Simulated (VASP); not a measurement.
# TiN (Fm-3m) in VASP: vibrations by perturbation theory with LDA

Aim: the vibrations by perturbation theory of TiN with LDA.

All numbers are computed with VASP 6.6.1; they aren't measurements. Logs are shortened: lines on timing, memory, paths and dates and some standing lists are left out, and cuts for length are marked.

## Step 1: The cell of the first run

The structure is cubic, space group Fm-3m (No. 225). Conventional cell: a = 4.238 Å, b = 4.238 Å, c = 4.238 Å, α = 90.00°, β = 90.00°, γ = 90.00°. Within 2.8 Å of Ti (site symmetry m-3m) lie 6 N at 2.12 Å. N (site symmetry m-3m) has 6 Ti at 2.12 Å within 2.8 Å.

## Step 2: Vibrations by perturbation theory, LDA

Input file INCAR:

```
PREC = Accurate
ENCUT = 600
EDIFF = 1E-8
ISMEAR = 1
SIGMA = 0.1
LREAL = F
LASPH = T
NELM = 120
ALGO = Normal
ISIF = 2
LWAVE = F
LCHARG = F
GGA = CA
NBANDS = 16
IBRION = 8
NSW = 1
GGA_COMPAT = F
```

Input file KPOINTS:

```
Automatic mesh
0
Gamma
  14 14 14
```

Input file POSCAR:

```
TiN
1.0
    0.0000000000      2.1190000000      2.1190000000
    2.1190000000      0.0000000000      2.1190000000
    2.1190000000      2.1190000000      0.0000000000
Ti N
1 1
Direct
    0.0000000000      0.0000000000      0.0000000000
    0.5000000000      0.5000000000      0.5000000000
```

Potentials or basis: VASP PAW LDA potentials, release 64 (Ti_sv, N).

Run with:

```console
cat potpaw_LDA.64/Ti_sv/POTCAR potpaw_LDA.64/N/POTCAR > POTCAR
mpirun -np 1 vasp_std > vasp.out
```

OUTCAR:

```text
PREC = Accurate
   ENCUT = 600
   EDIFF = 1E-8
   ISMEAR = 1
   LREAL = F
   LASPH = T
   NELM = 120
   ISIF = 2
   GGA = CA
   IBRION = 8
   NSW = 1

 ion  position               nearest neighbor table
   1  0.000  0.000  0.000-   2 2.12   2 2.12   2 2.12   2 2.12   2 2.12   2 2.12
   2  0.500  0.500  0.500-   1 2.12   1 2.12   1 2.12   1 2.12   1 2.12   1 2.12

  LATTYP: Found a face centered cubic cell.
 ALAT       =     4.2380000000

  Lattice vectors:

 A1 = (   0.0000000000,   2.1190000000,   2.1190000000)
 A2 = (   2.1190000000,   0.0000000000,   2.1190000000)
 A3 = (   2.1190000000,   2.1190000000,   0.0000000000)

Analysis of symmetry for initial positions (statically):
=====================================================================
 Subroutine PRICEL returns:
 Original cell was already a primitive cell.

 Routine SETGRP: Setting up the symmetry group for a
 face centered cubic supercell.

 Subroutine GETGRP returns: Found 48 space group operations
 (whereof 48 operations were pure point group operations)
 out of a pool of 48 trial point group operations.

The static configuration has the point symmetry O_h .

Analysis of symmetry for dynamics (positions and initial velocities):
=====================================================================
 Subroutine PRICEL returns:
 Original cell was already a primitive cell.

 Routine SETGRP: Setting up the symmetry group for a
 face centered cubic supercell.

 Subroutine GETGRP returns: Found 48 space group operations
 (whereof 48 operations were pure point group operations)
 out of a pool of 48 trial point group operations.

The dynamic configuration has the point symmetry O_h .

 Subroutine INISYM returns: Found 48 space group operations
 (whereof 48 operations are pure point group operations),
 and found     1 'primitive' translations

----------------------------------------------------------------------------------------

                                     Primitive cell

  volume of cell :      19.0293

  direct lattice vectors                    reciprocal lattice vectors
     0.000000000  2.119000000  2.119000000    -0.235960359  0.235960359  0.235960359
     2.119000000  0.000000000  2.119000000     0.235960359 -0.235960359  0.235960359
     2.119000000  2.119000000  0.000000000     0.235960359  0.235960359 -0.235960359

  length of vectors
     2.996718539  2.996718539  2.996718539     0.408695330  0.408695330  0.408695330

  position of ions in fractional coordinates (direct lattice)
     0.000000000  0.000000000  0.000000000
     0.500000000  0.500000000  0.500000000

  ion indices of the primitive-cell ions
   primitive index   ion index
                 1           1
                 2           2

----------------------------------------------------------------------------------------

 KPOINTS: Automatic mesh

Automatic generation of k-mesh.
 Grid dimensions read from file:
 generate k-points for:   14   14   14

 Generating k-lattice:

  Cartesian coordinates                     Fractional coordinates (reciprocal lattice)
    -0.016854311  0.016854311  0.016854311     0.071428571  0.000000000  0.000000000
     0.016854311 -0.016854311  0.016854311     0.000000000  0.071428571  0.000000000
     0.016854311  0.016854311 -0.016854311     0.000000000  0.000000000  0.071428571

  Length of vectors
     0.029192524  0.029192524  0.029192524

  Shift w.r.t. Gamma in fractional coordinates (k-lattice)
     0.000000000  0.000000000  0.000000000

[... 73 lines left out ...]
  Thomas-Fermi vector in A             =   2.677497
   LORBIT       =      0    0 simple, 1 ext, 2 COOP (PROOUT), +10 PAW based schemes
   GGA     = CA    functional components
   LHFCALC =     F    Hartree Fock is set to
   AEXX    =    0.0000 exact exchange contribution
   IVDW    =     0    specifies the selected vdW correction
   LEPSILON=     F    determine dielectric tensor
   LRPA    =     F    only Hartree local field effects (RPA)
 non-spin polarized calculation
 Methfessel and Paxton  Order N= 1 SIGMA  =   0.10
  energy-cutoff  :      600.00
  volume of cell :       19.03
 maximum number of plane-waves:       647
   NGX = 11   NGY = 11   NGZ = 11

--------------------------------------- Ionic step        1  -------------------------------------------

 number of electron      17.0000002 magnetization

 Free energy of the ion-electron system (eV)
  ---------------------------------------------------
  ext. energy  EPLUGINS =         0.00000000
  ---------------------------------------------------
  free energy    TOTEN  =       -21.63648157 eV

  energy without entropy =      -21.63620058  energy(sigma->0) =      -21.63638790

 E-fermi :  11.2062     XC(G=0): -13.3865

 val. band max:       11.1941069255   @ k =  -0.0714   0.0714   0.0000
 cond. band min:      11.2276393934   @ k =   0.5000   0.2857   0.1429
 fundamental gap:      0.0335324679
 Fermi energy:        11.2062110707

 k-point     1 :       0.0000    0.0000    0.0000
  band No.  band energies     occupation
      1     -45.9309      2.00000
      2     -22.2865      2.00000
      3     -22.2865      2.00000
      4     -22.2865      2.00000
      5      -5.6353      2.00000
      6       9.2115      2.00000
[... 433 lines left out ...]
      3     -22.3633      2.00000
      4     -22.3522      2.00000
      5      -4.4692      2.00000
      6       5.3120      2.00000
[... 8 lines left out ...]
     15      24.4887      0.00000
     16      27.9673      0.00000

 [... further k-points ...]

------------------------ aborting loop because EDIFF is reached ----------------------------------------

  FORCE on cell =-STRESS in cart. coord.  units (eV):
  Direction    XX          YY          ZZ          XY          YZ          ZX
  --------------------------------------------------------------------------------------
  -------------------------------------------------------------------------------------
  Total       -1.5196411     -1.5196411     -1.5196411     -0.0000000      0.0000000      0.0000000
  in kB     -127.9466031   -127.9466031   -127.9466031     -0.0000000      0.0000000      0.0000000
  external PRESSURE =    -127.9466031 kB  Pullay stress =       0.0000000 kB

 VOLUME and BASIS-vectors are now :
 -----------------------------------------------------------------------------
  energy-cutoff  :      600.00
  volume of cell :       19.03
      direct lattice vectors                 reciprocal lattice vectors
     0.000000000  2.119000000  2.119000000    -0.235960359  0.235960359  0.235960359
     2.119000000  0.000000000  2.119000000     0.235960359 -0.235960359  0.235960359
     2.119000000  2.119000000  0.000000000     0.235960359  0.235960359 -0.235960359

 POSITION                                       TOTAL-FORCE (eV/Angst)
 -----------------------------------------------------------------------------------
      0.00000      0.00000      0.00000        -0.000000      0.000000      0.000000
      2.11900      2.11900      2.11900         0.000000     -0.000000     -0.000000
 -----------------------------------------------------------------------------------
    total drift:                                0.000000     -0.000000     -0.000000

  FREE ENERGIE OF THE ION-ELECTRON SYSTEM (eV)
  ---------------------------------------------------
  free  energy   TOTEN  =       -21.6364815654 eV

  energy  without entropy=      -21.6362005781  energy(sigma->0) =      -21.63638790

[... ionic steps 2 to 3 ...]

--------------------------------------- Ionic step        4  -------------------------------------------

------------------------ aborting loop because EDIFF is reached ----------------------------------------

[... ionic steps 5 to 6 ...]

--------------------------------------- Ionic step        7  -------------------------------------------

 Free energy of the ion-electron system (eV)
  ---------------------------------------------------
  ---------------------------------------------------
  free energy    TOTEN  =        -0.22800510 eV

  energy without entropy =       -0.22800510

------------------------ aborting loop because EDIFF is reached ----------------------------------------

 INTERNAL STRAIN TENSOR  FOR ION    2  DIRECTION 1   (eV/Angst):
 -----------------------------------------------------------------------------
     0.01957  0.00000 -0.00000
    -0.00000 -0.01037  0.00000
    -0.00000  0.00000 -0.01037

 INTERNAL STRAIN TENSOR FOR ION    2 for displacements in x,y,z  (eV/Angst):
          X           Y           Z          XY          YZ          ZX
  --------------------------------------------------------------------------------
  x     0.00000     0.00000     0.00000     0.00000     0.00000     0.00000
  y     0.00000     0.00000     0.00000     0.00000     0.00000     0.00000
  z     0.00000     0.00000     0.00000     0.00000     0.00000     0.00000

 SECOND DERIVATIVES (NOT SYMMETRIZED)
 ------------------------------------
               1X          1Y          1Z          2X          2Y          2Z
  1X   -10.084992    0.000000    0.000000   10.084992    0.000000    0.000000
  1Y     0.000000  -10.084992    0.000000    0.000000   10.084992    0.000000
  1Z     0.000000    0.000000  -10.084992    0.000000    0.000000   10.084992
  2X    10.078215    0.000000    0.000000  -10.078215    0.000000    0.000000
  2Y     0.000000   10.078215    0.000000    0.000000  -10.078215    0.000000
  2Z     0.000000    0.000000   10.078215    0.000000    0.000000  -10.078215

 Eigenvectors and eigenvalues of the dynamical matrix
 ----------------------------------------------------

   1 f  =   15.079871 THz    94.749626 2PiTHz  503.010362 cm-1    62.365308 meV
             X         Y         Z           dx          dy          dz
      0.000000  0.000000  0.000000     0.000000    0.475788    0.000000
      2.119000  2.119000  2.119000     0.000000   -0.879560    0.000000
[... 21 lines left out ...]
   6 f/i=    0.002121 THz     0.013328 2PiTHz    0.070757 cm-1     0.008773 meV
             X         Y         Z           dx          dy          dz
      0.000000  0.000000  0.000000     0.000000   -0.879560    0.000000
      2.119000  2.119000  2.119000     0.000000   -0.475788    0.000000

--------------------------------------------------------------------------------------------------------

 ELASTIC MODULI CONTR FROM IONIC RELAXATION (kBar)
 Direction    XX          YY          ZZ          XY          YZ          ZX
 --------------------------------------------------------------------------------
 XX           0.0000      0.0000      0.0000      0.0000      0.0000      0.0000
 YY           0.0000      0.0000      0.0000      0.0000      0.0000      0.0000
 ZZ           0.0000      0.0000      0.0000      0.0000      0.0000      0.0000
 XY           0.0000      0.0000      0.0000      0.0000      0.0000      0.0000
 YZ           0.0000      0.0000      0.0000      0.0000      0.0000      0.0000
 ZX           0.0000      0.0000      0.0000      0.0000      0.0000      0.0000
 --------------------------------------------------------------------------------
```

It took 7.5 min on 1 thread of Intel Xeon (Emerald Rapids), shared host; peak memory 0.33 GiB.

What came out:

```
Highest phonon frequency at Γ : 503 cm⁻¹
```

Phonon frequencies in cm⁻¹ (negative: imaginary):
| q point | frequencies |
| --- | --- |
| (0.000, 0.000, 0.000) | 0 0 0 503 503 503 |

Caveat: the cell stands under pressure or tension, which shifts response properties.
